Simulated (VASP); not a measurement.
# Hg2O (P6_3mc) in VASP: single point with PBE

Aim: the single point of Hg2O with PBE.

Everything below comes from runs of VASP 6.6.1. Logs are shortened: lines on timing, memory, paths and dates and some standing lists are left out, and cuts for length are marked.

## Step 1: The cell of the first run

Symmetry: P6_3mc, No. 186, hexagonal system. Conventional cell: a = 4.721 Å, b = 4.721 Å, c = 8.429 Å, α = 90.00°, β = 90.00°, γ = 120.00°. Within 3.7 Å of Hg (site symmetry 3m) lie 3 O at 2.84 Å and 3 Hg at 3.04 Å. Within 2.7 Å of Hg (site symmetry 3m) lie 2 O at 2.06 to 2.16 Å. Within 2.7 Å of O (site symmetry 3m) lie 2 Hg at 2.06 to 2.16 Å.

The cell was generated, and may not be a known phase.

## Step 2: Single point, PBE

The input, INCAR:

```
  PREC = Accurate
  ENCUT = 600
  EDIFF = 1E-6
  ISMEAR = 0
  SIGMA = 0.15
  LREAL = False
  LASPH = True
  NELM = 120
  ALGO = Normal
  ISIF = 2
  LWAVE = False
  LCHARG = True
  GGA = PE
  LELF = True
  LVHAR = True
  NBANDS = 39
  GGA_COMPAT = False
```

The input, KPOINTS:

```
Automatic mesh
0
Gamma
  3 3 2
```

The input, POSCAR:

```
Hg2O
1.0
    4.7207137358      0.0000000000      0.0000000000
   -2.3603568679      4.0882580192      0.0000000000
    0.0000000000      0.0000000000      8.4294909133
Hg O
4 2
Direct
    0.3333333333      0.6666666667      0.4496506446
    0.6666666667      0.3333333333      0.9496506446
    0.0000000000      0.0000000000      0.7898804615
    0.0000000000      0.0000000000      0.2898804615
    0.0000000000      0.0000000000      0.5458848139
    0.0000000000      0.0000000000      0.0458848139
```

Potentials or basis: VASP PAW PBE potentials, release 64 (Hg, O).

Launch:

```sh
> cat potpaw_PBE.64/Hg/POTCAR potpaw_PBE.64/O/POTCAR > POTCAR
> mpirun -np 1 vasp_std > vasp.out
```

OUTCAR:

```text
PREC = Accurate
   ENCUT = 600
   EDIFF = 1E-6
   ISMEAR = 0
   LREAL = False
   LASPH = True
   NELM = 120
   ISIF = 2
   GGA = PE

 ion  position               nearest neighbor table
   1  0.333  0.667  0.450-   5 2.84   5 2.84   5 2.84   4 3.04   4 3.04   4 3.04
   2  0.667  0.333  0.950-   6 2.84   6 2.84   6 2.84   3 3.04   3 3.04   3 3.04
   3  0.000  0.000  0.790-   5 2.06   6 2.16   2 3.04   2 3.04   2 3.04
   4  0.000  0.000  0.290-   6 2.06   5 2.16   1 3.04   1 3.04   1 3.04
   5  0.000  0.000  0.546-   3 2.06   4 2.16   1 2.84   1 2.84   1 2.84
   6  0.000  0.000  0.046-   4 2.06   3 2.16   2 2.84   2 2.84   2 2.84

  LATTYP: Found a hexagonal cell.
 ALAT       =     4.7207137358
 C/A-ratio  =     1.7856390760

  Lattice vectors:

 A1 = (   4.7207137358,   0.0000000000,   0.0000000000)
 A2 = (  -2.3603568679,   4.0882580192,   0.0000000000)
 A3 = (   0.0000000000,   0.0000000000,   8.4294909133)

Analysis of symmetry for initial positions (statically):
=====================================================================
 Subroutine PRICEL returns:
 Original cell was already a primitive cell.

 Routine SETGRP: Setting up the symmetry group for a
 hexagonal supercell.

 Subroutine GETGRP returns: Found 12 space group operations
 (whereof  6 operations were pure point group operations)
 out of a pool of 24 trial point group operations.

The static configuration has the point symmetry C_3v.
 The point group associated with its full space group is C_6v.

Analysis of symmetry for dynamics (positions and initial velocities):
=====================================================================
 Subroutine PRICEL returns:
 Original cell was already a primitive cell.

 Routine SETGRP: Setting up the symmetry group for a
 hexagonal supercell.

 Subroutine GETGRP returns: Found 12 space group operations
 (whereof  6 operations were pure point group operations)
 out of a pool of 24 trial point group operations.

The dynamic configuration has the point symmetry C_3v.
 The point group associated with its full space group is C_6v.

 Subroutine INISYM returns: Found 12 space group operations
 (whereof  6 operations are pure point group operations),
 and found     1 'primitive' translations

----------------------------------------------------------------------------------------

                                     Primitive cell

  volume of cell :     162.6849

  direct lattice vectors                    reciprocal lattice vectors
     4.720713736  0.000000000  0.000000000     0.211832375  0.122301478  0.000000000
    -2.360356868  4.088258019  0.000000000     0.000000000  0.244602957  0.000000000
     0.000000000  0.000000000  8.429490913     0.000000000  0.000000000  0.118631126

  length of vectors
     4.720713736  4.720713736  8.429490913     0.244602957  0.244602957  0.118631126

  position of ions in fractional coordinates (direct lattice)
     0.333333333  0.666666667  0.449650645
     0.666666667  0.333333333  0.949650645
     0.000000000  0.000000000  0.789880461
     0.000000000  0.000000000  0.289880461
     0.000000000  0.000000000  0.545884814
     0.000000000  0.000000000  0.045884814

  ion indices of the primitive-cell ions
   primitive index   ion index
                 1           1
                 2           2
                 3           3
                 4           4
                 5           5
                 6           6

----------------------------------------------------------------------------------------

 KPOINTS: Automatic mesh

Automatic generation of k-mesh.
 Grid dimensions read from file:
 generate k-points for:    3    3    2

 Generating k-lattice:

  Cartesian coordinates                     Fractional coordinates (reciprocal lattice)
     0.070610792  0.040767159  0.000000000     0.333333333 -0.000000000  0.000000000
     0.000000000  0.081534319  0.000000000     0.000000000  0.333333333  0.000000000
     0.000000000  0.000000000  0.059315563     0.000000000  0.000000000  0.500000000

  Length of vectors
     0.081534319  0.081534319  0.059315563

  Shift w.r.t. Gamma in fractional coordinates (k-lattice)
     0.000000000  0.000000000  0.000000000

 Subroutine IBZKPT returns following result:
 ===========================================

 Found      6 irreducible k-points:

 Following reciprocal coordinates:
            Coordinates               Weight
  0.000000  0.000000  0.000000      1.000000
  0.333333  0.000000  0.000000      6.000000
  0.333333  0.333333  0.000000      2.000000
  0.000000  0.000000  0.500000      1.000000
  0.333333  0.000000  0.500000      6.000000
  0.333333  0.333333  0.500000      2.000000
   k-points           NKPTS =      6   k-points in BZ     NKDIM =      6   number of bands    NBANDS=     39
   number of dos      NEDOS =    301   number of ions     NIONS =      6
   total plane-waves  NPLWV = 112000
   dimension x,y,z NGX =    40 NGY =   40 NGZ =   70
   dimension x,y,z NGXF=    80 NGYF=   80 NGZF=  140
   ions per type =               4   2
   NGX,Y,Z   is equivalent  to a cutoff of  14.09, 14.09, 13.81 a.u.
   NGXF,Y,Z  is equivalent  to a cutoff of  28.17, 28.17, 27.61 a.u.
 SYSTEM =  unknown system
   PREC   = accura    normal or accurate (medium, high low for compatibility)
   ISTART =      0    job   : 0-new  1-cont  2-samecut
   ICHARG =      2    charge: 1-file 2-atom 10-const
   ISPIN  =      1    spin polarized calculation?
   LNONCOLLINEAR =      F non collinear calculations
   LSORBIT =      F    spin-orbit coupling
   LASPH  =      T    aspherical Exc in radial PAW
   ENCUT  =  600.0 eV  44.10 Ry    6.64 a.u.   9.43  9.43 16.84*2*pi/ulx,y,z
   NELM   =    120;   NELMIN=  2; NELMDL= -5     # of ELM steps
   EDIFF  = 0.1E-05   stopping-criterion for ELM
   LREAL  =      F    real-space projection
   EDIFFG = 0.1E-04   stopping-criterion for IOM
   NSW    =      0    number of steps for IOM
   IBRION =     -1    ionic relax: 0-MD 1-quasi-New 2-CG
   NFREE  =      0    steps in history (QN), initial steepest desc. (CG)
   ISIF   =      2    stress and relaxation
   ISYM   =      2    0-nonsym 1-usesym 2-fastsym
   POTIM  = 0.5000    time-step for ionic-motion
   TEBEG  =    0.0;   TEEND  =   0.0 temperature during run
   PSTRESS=    0.0 pullay stress
   NELECT =      60.0000    total number of electrons
   NUPDOWN=      -1.0000    fix difference up-down
   EMIN   =  10.00;   EMAX   =-10.00  energy-range for DOS
   EFERMI =   0.00;   METHOD = LEGACY
   ISMEAR =     0;   SIGMA  =   0.15  broadening in eV -4-tet -1-fermi 0-gaus
   EFERMI_NEDOS =   21; number of points for ismear=-14 and -15
   IALGO  =     38    algorithm
   IMIX   =      4    mixing-type and parameters
     AMIX     =   0.40;   BMIX     =  1.00
     AMIX_MAG =   1.60;   BMIX_MAG =  1.00
  volume/ion in A,a.u.               =      27.11       182.98
  Fermi-wavevector in a.u.,A,eV,Ry     =   1.174022  2.218579 18.753278  1.378327
  Thomas-Fermi vector in A             =   2.310425
   LORBIT       =      0    0 simple, 1 ext, 2 COOP (PROOUT), +10 PAW based schemes
   GGA     = PE    functional components
   LHFCALC =     F    Hartree Fock is set to
   AEXX    =    0.0000 exact exchange contribution
   IVDW    =     0    specifies the selected vdW correction
   LEPSILON=     F    determine dielectric tensor
   LRPA    =     F    only Hartree local field effects (RPA)
 non-spin polarized calculation
 Gauss-broadening in eV      SIGMA  =   0.15
  energy-cutoff  :      600.00
  volume of cell :      162.68
 maximum number of plane-waves:      5460
 NGX is ok and might be reduce to    40

 number of electron      60.0000003 magnetization

 Free energy of the ion-electron system (eV)
  ---------------------------------------------------
  ext. energy  EPLUGINS =         0.00000000
  ---------------------------------------------------
  free energy    TOTEN  =       -10.11351862 eV

  energy without entropy =      -10.08303819  energy(sigma->0) =      -10.09827841

 E-fermi :  -0.3213     XC(G=0):  -8.5200

 val. band max:       -0.3546413121   @ k =   0.3333   0.3333   0.5000
 cond. band min:       0.6560201905   @ k =   0.3333   0.0000   0.0000
 fundamental gap:      1.0106615025
 Fermi energy:        -0.3212689646

 k-point     1 :       0.0000    0.0000    0.0000
  band No.  band energies     occupation
      1     -17.6726      2.00000
      2     -17.1680      2.00000
      3      -8.5578      2.00000
      4      -7.1182      2.00000
      5      -7.1182      2.00000
      6      -6.8068      2.00000
[... 31 lines left out ...]
     38       6.9261      0.00000
     39       6.9262      0.00000

 k-point     2 :       0.3333    0.0000    0.0000
  band No.  band energies     occupation
      1     -17.6584      2.00000
      2     -17.1551      2.00000
      3      -8.5383      2.00000
      4      -7.1265      2.00000
      5      -7.0391      2.00000
      6      -6.7609      2.00000
[... 31 lines left out ...]
     38       6.2753      0.00000
     39       7.1774      0.00000

 k-point     3 :       0.3333    0.3333    0.0000
  band No.  band energies     occupation
      1     -17.6514      2.00000
      2     -17.1487      2.00000
      3      -8.5289      2.00000
      4      -7.0560      2.00000
      5      -7.0560      2.00000
      6      -6.7348      2.00000
[... 31 lines left out ...]
     38       7.4370      0.00000
     39       8.6421      0.00000

 k-point     4 :       0.0000    0.0000    0.5000
  band No.  band energies     occupation
      1     -17.4353      2.00000
      2     -17.4353      2.00000
      3      -7.4251      2.00000
      4      -7.4251      2.00000
      5      -6.9373      2.00000
      6      -6.9373      2.00000
[... 31 lines left out ...]
     38       6.0540      0.00000
     39       7.3969      0.00000

 k-point     5 :       0.3333    0.0000    0.5000
  band No.  band energies     occupation
      1     -17.4217      2.00000
      2     -17.4217      2.00000
      3      -7.3885      2.00000
      4      -7.3885      2.00000
      5      -6.9241      2.00000
      6      -6.9241      2.00000
[... 31 lines left out ...]
     38       5.7143      0.00000
     39       7.8733      0.00000

 k-point     6 :       0.3333    0.3333    0.5000
  band No.  band energies     occupation
      1     -17.4149      2.00000
      2     -17.4149      2.00000
      3      -7.3679      2.00000
      4      -7.3679      2.00000
      5      -6.9193      2.00000
      6      -6.9193      2.00000
[... 31 lines left out ...]
     38       6.8984      0.00000
     39       6.9381      0.00000

------------------------ aborting loop because EDIFF is reached ----------------------------------------

  FORCE on cell =-STRESS in cart. coord.  units (eV):
  Direction    XX          YY          ZZ          XY          YZ          ZX
  --------------------------------------------------------------------------------------
  -------------------------------------------------------------------------------------
  Total        0.4003238      0.4003238      1.5139325      0.0000000     -0.0000000      0.0000000
  in kB        3.9425273      3.9425273     14.9097304      0.0000000     -0.0000000      0.0000000
  external PRESSURE =       7.5982617 kB  Pullay stress =       0.0000000 kB

 VOLUME and BASIS-vectors are now :
 -----------------------------------------------------------------------------
  energy-cutoff  :      600.00
  volume of cell :      162.68
      direct lattice vectors                 reciprocal lattice vectors
     4.720713736  0.000000000  0.000000000     0.211832375  0.122301478  0.000000000
    -2.360356868  4.088258019  0.000000000     0.000000000  0.244602957  0.000000000
     0.000000000  0.000000000  8.429490913     0.000000000  0.000000000  0.118631126

 POSITION                                       TOTAL-FORCE (eV/Angst)
 -----------------------------------------------------------------------------------
     -0.00000      2.72551      3.79033         0.000000     -0.000000      0.016634
      2.36036      1.36275      8.00507        -0.000000      0.000000      0.016634
      0.00000      0.00000      6.65829         0.000000     -0.000000     -0.004011
      0.00000      0.00000      2.44354         0.000000      0.000000     -0.004011
      0.00000      0.00000      4.60153         0.000000      0.000000     -0.012623
      0.00000      0.00000      0.38679        -0.000000      0.000000     -0.012623
 -----------------------------------------------------------------------------------
    total drift:                                0.000000      0.000000      0.000629

  FREE ENERGIE OF THE ION-ELECTRON SYSTEM (eV)
  ---------------------------------------------------
  free  energy   TOTEN  =       -10.1135186198 eV

  energy  without entropy=      -10.0830381944  energy(sigma->0) =      -10.09827841
```

Wall time 72 s (1 thread of Intel Xeon (Emerald Rapids), shared host); peak memory 0.33 GiB.

Results:

```
Free energy            : -10.1135 eV
Pressure               : 0.8 GPa
Largest force          : 0.017 eV/Å
Band gap on the k mesh : zero (bands 30 and 31 overlap by 0.13 eV)
```

Forces in eV/Å, atoms in the order of the input:
```
Hg   0.000  0.000  0.017
Hg   0.000  0.000  0.017
Hg   0.000  0.000 -0.004
Hg   0.000  0.000 -0.004
O    0.000  0.000 -0.013
O    0.000  0.000 -0.013
```

Stress tensor (GPa, compression positive):
```
0.39 0.00 0.00
0.00 0.39 0.00
0.00 0.00 1.49
```

Caveat: the k points lie up to 0.51 Å⁻¹ apart; semilocal functionals underestimate gaps, and a narrow one can read as zero; spin-orbit coupling is left out, which moves the levels of the heavy elements.

The gap in the log of VASP goes by the Fermi energy; the results here count the filled bands.